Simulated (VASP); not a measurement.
# WS2 in VASP: a series of runs

Runs on WS2. Level: PBEsol. Tasks: dielectric tensor, vibrations by perturbation theory.

Program: VASP 6.6.1. These are calculated values, not measurements. Logs are shortened: lines on timing, memory, paths and dates and some standing lists are left out, and cuts for length are marked.

### Step 1. The cell of the first run

The cell holds a slab with vacuum, 3 atoms: a = 3.184 Å, b = 3.184 Å, c = 16.951 Å, α = 90.00°, β = 90.00°, γ = 120.00°.

### Step 2. Dielectric tensor, PBEsol

INCAR reads:

```
  ALGO = Normal
  EDIFF = 1E-8
  ENCUT = 520
  GGA = PS
  ISIF = 2
  ISMEAR = 0
  LASPH = True
  LCHARG = False
  LEPSILON = True
  LREAL = False
  LWAVE = False
  NELM = 100
  PREC = Accurate
  SIGMA = 0.01
```

KPOINTS reads:

```
k-points
0
Gamma
  10 10 2
```

POSCAR reads:

```
WS2
1.0
    3.1835163552      0.0000000000      0.0000000000
   -1.5917581776      2.7570060369      0.0000000000
    0.0000000000      0.0000000000     16.9505778900
W S
1 2
Direct
    0.0000000000      0.0000000000      0.0000000000
    0.3333333333      0.6666666667      0.0920005100
    0.3333333333      0.6666666667      0.9079994900
```

Potentials or basis: VASP PAW PBE potentials, release 64 (W_sv, S).

Run with:

```
$ cat potpaw_PBE.64/W_sv/POTCAR potpaw_PBE.64/S/POTCAR > POTCAR
$ mpirun -np 1 vasp_std > vasp.out
```

OUTCAR:

```text
EDIFF = 1E-8
   ENCUT = 520
   GGA = PS
   ISIF = 2
   ISMEAR = 0
   LASPH = True
   LEPSILON = True
   LREAL = False
   NELM = 100
   PREC = Accurate

 ion  position               nearest neighbor table
   1  0.000  0.000  0.000-   2 2.41   3 2.41   2 2.41   3 2.41   2 2.41   3 2.41
   2  0.333  0.667  0.092-   1 2.41   1 2.41   1 2.41
   3  0.333  0.667  0.908-   1 2.41   1 2.41   1 2.41

  LATTYP: Found a hexagonal cell.
 ALAT       =     3.1835163552
 C/A-ratio  =     5.3244827413

  Lattice vectors:

 A1 = (   3.1835163552,   0.0000000000,   0.0000000000)
 A2 = (  -1.5917581776,   2.7570060369,   0.0000000000)
 A3 = (   0.0000000000,   0.0000000000,  16.9505778900)

Analysis of symmetry for initial positions (statically):
=====================================================================
 Subroutine PRICEL returns:
 Original cell was already a primitive cell.

 Routine SETGRP: Setting up the symmetry group for a
 hexagonal supercell.

 Subroutine GETGRP returns: Found 12 space group operations
 (whereof 12 operations were pure point group operations)
 out of a pool of 24 trial point group operations.

The static configuration has the point symmetry D_3h.

Analysis of symmetry for dynamics (positions and initial velocities):
=====================================================================
 Subroutine PRICEL returns:
 Original cell was already a primitive cell.

 Routine SETGRP: Setting up the symmetry group for a
 hexagonal supercell.

 Subroutine GETGRP returns: Found 12 space group operations
 (whereof 12 operations were pure point group operations)
 out of a pool of 24 trial point group operations.

The dynamic configuration has the point symmetry D_3h.

 Subroutine INISYM returns: Found 12 space group operations
 (whereof 12 operations are pure point group operations),
 and found     1 'primitive' translations

----------------------------------------------------------------------------------------

                                     Primitive cell

  volume of cell :     148.7748

  direct lattice vectors                    reciprocal lattice vectors
     3.183516355  0.000000000  0.000000000     0.314118066  0.181356150  0.000000000
[... 639 lines left out ...]
      0.00000      0.00000      0.00000         0.000000      0.000000      0.000000
     -0.00000      1.83800      1.55946        -0.000000      0.000000     -0.104158
     -0.00000      1.83800     15.39112         0.000000     -0.000000      0.104158
 -----------------------------------------------------------------------------------
    total drift:                                0.000000     -0.000000     -0.000000

  FREE ENERGIE OF THE ION-ELECTRON SYSTEM (eV)
  ---------------------------------------------------
  free  energy   TOTEN  =       -25.2355071725 eV

  energy  without entropy=      -25.2355071725  energy(sigma->0) =      -25.23550717

 HEAD OF MICROSCOPIC STATIC DIELECTRIC TENSOR (INDEPENDENT PARTICLE, excluding Hartree and local field effects)
 ------------------------------------------------------
           5.870137     0.000000     0.000000
           0.000000     5.870137    -0.000000
          -0.000000     0.000000     3.516325
 ------------------------------------------------------

 Free energy of the ion-electron system (eV)
  ---------------------------------------------------
  ---------------------------------------------------
  free energy    TOTEN  =        -1.99927487 eV

  energy without entropy =       -1.99927487

------------------------ aborting loop because EDIFF is reached ----------------------------------------

--------------------------------------- Ionic step        2  -------------------------------------------

------------------------ aborting loop because EDIFF is reached ----------------------------------------

--------------------------------------- Ionic step        3  -------------------------------------------

 Free energy of the ion-electron system (eV)
  ---------------------------------------------------
  ---------------------------------------------------
  free energy    TOTEN  =        -0.18552117 eV

  energy without entropy =       -0.18552117

------------------------ aborting loop because EDIFF is reached ----------------------------------------

 PIEZOELECTRIC TENSOR FIELD DIRECTION 3  (e Angst)
 -----------------------------------------------------------------------------
    -0.00000 -0.00000 -0.00000           ( -0.00000  0.00000 -0.00000)
     0.00000 -0.00000 -0.00000           (  0.00000 -0.00000 -0.00000)
     0.00000 -0.00000  0.00000           (  0.00000  0.00000 -0.00000)

 PIEZOELECTRIC TENSOR FIELD DIRECTION 3  (C/m^2)
 -----------------------------------------------------------------------------
    -0.00000 -0.00000 -0.00000
     0.00000 -0.00000 -0.00000
     0.00000 -0.00000  0.00000

 MACROSCOPIC STATIC DIELECTRIC TENSOR (including local field effects in DFT)
 ------------------------------------------------------
           5.598802    -0.000000    -0.000000
           0.000000     5.598802     0.000000
          -0.000000    -0.000000     1.427438
 ------------------------------------------------------

 PIEZOELECTRIC TENSOR (including local field effects)  for field in x, y, z        (e  Angst)
          XX          YY          ZZ          XY          YZ          ZX
  --------------------------------------------------------------------------------
  x     0.00000    -0.00000     0.00000     1.26733     0.00000     0.00000
  y     1.26733    -1.26733    -0.00000     0.00000     0.00000     0.00000
  z     0.00000     0.00000     0.00000     0.00000     0.00000     0.00000

 PIEZOELECTRIC TENSOR (including local field effects)  for field in x, y, z        (C/m^2)
          XX          YY          ZZ          XY          YZ          ZX
  --------------------------------------------------------------------------------
  x     0.00000    -0.00000     0.00000     0.13648     0.00000     0.00000
  y     0.13648    -0.13648    -0.00000     0.00000     0.00000     0.00000
  z     0.00000     0.00000     0.00000     0.00000     0.00000     0.00000

 BORN EFFECTIVE CHARGES (including local field effects) (in |e|, cummulative output)
 ---------------------------------------------------------------------------------
 ion    1
    1    -0.56318     0.00000     0.00000
    2     0.00000    -0.56318     0.00000
    3    -0.00000     0.00000    -0.08576
 ion    2
    1     0.28159     0.00000     0.00000
    2     0.00000     0.28159     0.00000
    3    -0.00000     0.00000     0.04288
 ion    3
    1     0.28159     0.00000     0.00000
    2     0.00000     0.28159    -0.00000
    3    -0.00000    -0.00000     0.04288
```

OSZICAR:

```text
N       E                     dE             d eps       ncg     rms          rms(c)
DAV:   1     0.173983547827E+03    0.17398E+03   -0.12344E+04  1168   0.130E+03
[... 13 lines left out ...]
RMM:  17    -0.185520493161E+00   -0.54882E-05    0.16700E-05  1693   0.128E-03    0.294E-04
RMM:  18    -0.185523509675E+00   -0.30165E-05   -0.46330E-05  1558   0.347E-04    0.397E-04
RMM:  19    -0.185522294621E+00    0.12151E-05   -0.63963E-06  1561   0.201E-04    0.546E-05
RMM:  20    -0.185521638877E+00    0.65574E-06    0.16291E-06  1245   0.986E-05    0.484E-05
RMM:  21    -0.185521340600E+00    0.29828E-06    0.19247E-07   525   0.523E-05    0.236E-05
RMM:  22    -0.185521180633E+00    0.15997E-06   -0.55529E-07   659   0.620E-05    0.104E-05
RMM:  23    -0.185521170573E+00    0.10060E-07   -0.52060E-08   284   0.464E-05    0.411E-06
```

stdout:

```text
POSCAR found type information on POSCAR W S
 POSCAR found :  2 types and       3 ions
 scaLAPACK will be used
 -----------------------------------------------------------------------------
|                                                                             |
|                                                                             |
|     You enforced a specific xc type in the INCAR file but a different       |
[... 28 lines left out ...]
  Direction:   1
 dielectric tensor                  component  1 :     5.599    -0.002     0.000
 Linear response to external field, progress :
  Direction:   2
 dielectric tensor                  component  2 :    -0.085     5.599    -0.000
 Linear response to external field, progress :
  Direction:   3
 dielectric tensor                  component  3 :     0.000    -0.000     1.427
 Born effective charges drift removed
```

Run time: 9.5 min. Hardware: 1 thread of Intel Xeon 6975P-C (Granite Rapids), shared host; peak memory 0.71 GiB.

Results:

| Property | Result |
| --- | --- |
| Band gap on the k mesh | 1.99 eV (least direct gap 2.15 eV) |
| Electronic dielectric tensor (diagonal) | 5.60, 5.60, 1.43 |
| Born charges (mean of the diagonal) | W -0.40; S +0.20 e |

Electronic dielectric tensor:
```
5.60 0.00 0.00
0.00 5.60 0.00
0.00 0.00 1.43
```

Born effective charge tensors (e):
atom 1, W
```
-0.56  0.00  0.00
 0.00 -0.56  0.00
 0.00  0.00 -0.09
```
atom 2, S
```
0.28 0.00 0.00
0.00 0.28 0.00
0.00 0.00 0.04
```
atom 3, S
```
0.28 0.00 0.00
0.00 0.28 0.00
0.00 0.00 0.04
```

Caveat: there is no dipole correction, which matters where the two faces differ; spin-orbit coupling is left out, which moves the levels of the heavy elements.

[end of part 1 of 2]
